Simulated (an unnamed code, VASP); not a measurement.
Two plane-wave programs on CoPdO2

The input INCAR:

```
SYSTEM = CoPdO2
PREC = Accurate
ENCUT = 520
EDIFF = 1E-6
ISMEAR = -1
SIGMA = 0.05
LREAL = .FALSE.
LASPH = .TRUE.
NELM = 150
ALGO = Normal
ISIF = 2
LWAVE = .FALSE.
LCHARG = .TRUE.
ISPIN = 2
MAGMOM = 0 4 0 0
LORBIT = 11
NUPDOWN = 4.0
LMAXMIX = 4
GGA = PE
LELF = .TRUE.
LVHAR = .TRUE.
NBANDS = 28
```

Contents of KPOINTS:

```
Automatic mesh
0
G
  9 9 9
  0 0 0
```

POSCAR

```
CoPdO2
1.0
    1.4316899074      0.8265865534      5.9577715763
   -1.4316899074      0.8265865534      5.9577715763
    0.0000000000     -1.6531731068      5.9577715763
Pd Co O
1 1 2
Direct
    0.0000000000      0.0000000000      0.0000000000
    0.5000000000      0.5000000000      0.5000000000
    0.1124760000      0.1124760000      0.1124760000
    0.8875240000      0.8875240000      0.8875240000
```

Contents of input.yaml:

```yaml
crystal:
  lattice:
    - [1.4316899074, 0.8265865534, 5.9577715763]
    - [-1.4316899074, 0.8265865534, 5.9577715763]
    - [0.0, -1.6531731068, 5.9577715763]
  atoms:
    - { symbol: Pd, position: [0.0, 0.0, 0.0] }
    - { symbol: Co, position: [0.5, 0.5, 0.5], spin: 4.0 }
    - { symbol: O, position: [0.112476, 0.112476, 0.112476] }
    - { symbol: O, position: [0.887524, 0.887524, 0.887524] }
hamiltonian:
  xc: pbe
  pseudopotentials: { kind: paw }
magnetization:
  spin_polarized: true
  initial_magnetization: 4.0
  spin_locking: { lock_magnetization: hard }
kpoints:
  mp_grid: { grid: [9, 9, 9] }
scf:
  occupations: { method: fermi_dirac, width: 0.05 }
  lower_state_search: "off"
output:
  forces: true
  stress: true
  eigenvalues: true
```

Alike in both runs: task single point; functional PBE; k mesh 9 × 9 × 9; occupations fermi-dirac, width 0.05 eV; collinear spin; fixed moment 4 μB.

```csv
,VASP,unnamed code
version,VASP 6.6.1,unnamed code
potentials or method,"VASP PAW PBE potentials, release 64 (Pd, Co, O)",unnamed-code PAW
plane-wave cutoff (eV),520,420
valence electrons in the cell,31,47
```

The unnamed code gave:

```
pressure (GPa)                                                : 19.9
traceless stress, the component that is largest in VASP (GPa) : 1.09
rms of the force components (eV/Å)                            : 0.922
net moment per atom (μB)                                      : 1.00
size of the moment on the site where the two differ most (μB) : 0.37
```

**Question.** What did VASP give for the same quantities?

**Answer.** Pressure (GPa): 19.5; traceless stress, the component that is largest in VASP (GPa): 0.94; rms of the force components (eV/Å): 0.928; net moment per atom (μB): 1.00; size of the moment on the site where the two differ most (μB): 0.48.

Site moments also hang on the region over which each program counts them. Atom by atom the forces differ by 0.005 eV/Å (rms over components). VASP's potentials hold 31 valence electrons a cell and the unnamed code's 47, so a difference there can come from the potentials and not from the codes.

Cost of the runs:

|  | VASP | unnamed code |
| --- | --- | --- |
| wall time | not given | 11 s |
| run on | 1 core | 2 threads |
| processor | AMD EPYC 7R13 (Zen 3) | Arm Neoverse V1 |
| launch command | `mpirun -np 1 vasp_std > vasp.out` | `dft run input.yaml --threads 2 --pin off --max-ram 5632MiB --backend cpu --events-out ev --progress --plain --runs-dir out` |

Each run was timed once on a shared host, so it is rough. A time includes anything else that the run computed. The unnamed code was a development build. These times show the scale of the cost.
